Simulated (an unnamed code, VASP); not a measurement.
## PtSe2 in VASP and in the unnamed code

File INCAR:

```
  ALGO = Fast
  EDIFF = 1E-6
  ENCUT = 520
  GGA = PS
  ISIF = 2
  ISMEAR = 0
  LASPH = T
  LCHARG = F
  LREAL = F
  LWAVE = F
  NBANDS = 18
  NELM = 100
  PREC = Accurate
  SIGMA = 0.15
```

KPOINTS

```
k-points
0
Gamma
  12 12 10
```

The input POSCAR:

```
PtSe2
1.0
    3.7240006046      0.0000000000      0.0000000000
   -1.8620003023      3.1283267535      0.0000000000
    0.0000000000      0.0000000000      5.0620000000
Pt Se
1 2
Direct
    0.0000000000      0.0000000000      0.0000000000
    0.3333333333      0.6666666667      0.2500000000
    0.6666666667      0.3333333333      0.7500000000
```

Input for the unnamed code:

```yaml
crystal:
  lattice:
    - [3.7240006046, 0.0, 0.0]
    - [-1.8620003023, 3.1283267535, 0.0]
    - [0.0, 0.0, 5.062]
  atoms:
    - { symbol: Pt, position: [0.0, 0.0, 0.0] }
    - { symbol: Se, position: [0.3333333333, 0.6666666667, 0.25] }
    - { symbol: Se, position: [0.6666666667, 0.3333333333, 0.75] }
basis:
  ecutwfc: 420
kpoints:
  mp_grid: { grid: [12, 12, 10] }
hamiltonian:
  xc: pbesol
scf:
  occupations: { method: gaussian, width: 0.15 }
output:
  forces: true
  stress: true
  eigenvalues: true
```

Change from the starting cell: strain -0.0300 x Voigt [0, 1, 0, 0, 0, 0], atoms carried along.

Alike in both runs: task single point; functional PBEsol; k mesh 12 × 12 × 10; occupations gaussian, width 0.15 eV; no spin polarisation.

|  | VASP | unnamed code |
| --- | --- | --- |
| version | VASP 6.6.1 | unnamed code |
| potentials or method | VASP PAW PBE potentials, release 64 (Pt, Se) | scalar-relativistic, plane waves, PAW |
| plane-wave cutoff (eV) | 520 | 420 |
| valence electrons in the cell | 22 | 50 |

|  | VASP | unnamed code | unnamed code less VASP |
| --- | --- | --- | --- |
| gap on the k mesh at the Fermi level (eV) | none | none | - |
| pressure (GPa) | 7.4 | 7.3 | -0.17 |
| traceless stress, the component that is largest in VASP (GPa) | 3.96 | 3.93 | -0.025 |
| rms of the force components (eV/Å) | 0.355 | 0.346 | -0.0095 |

VASP's potentials were made for PBE, not for PBEsol. Atom by atom the forces differ by 0.010 eV/Å (rms over components). A gap of «none» marks a metal or a gap that the smearing closes. The functional is the same, so the differences come from potentials, cutoffs and numerics. VASP's potentials hold 22 valence electrons a cell and the unnamed code's 50, so a difference there can come from the potentials and not from the codes.

Neither program's run includes spin-orbit coupling.

Cost of the runs:

|  | VASP | unnamed code |
| --- | --- | --- |
| wall time | not given | 24 s |
| run on | 1 core | 1 thread |
| processor | virtual AMD Turin | Intel Xeon at 2.7 GHz |
| launch command | `mpirun -np 1 vasp_std > vasp.out` | `dft run input.yaml --threads 1 --pin off --max-ram 2560MiB --backend cpu --events-out ev --progress --plain --runs-dir out` |

Each time is that of a single run on a shared host, so it is rough. A time includes anything else that the run computed. The unnamed code was a development build.
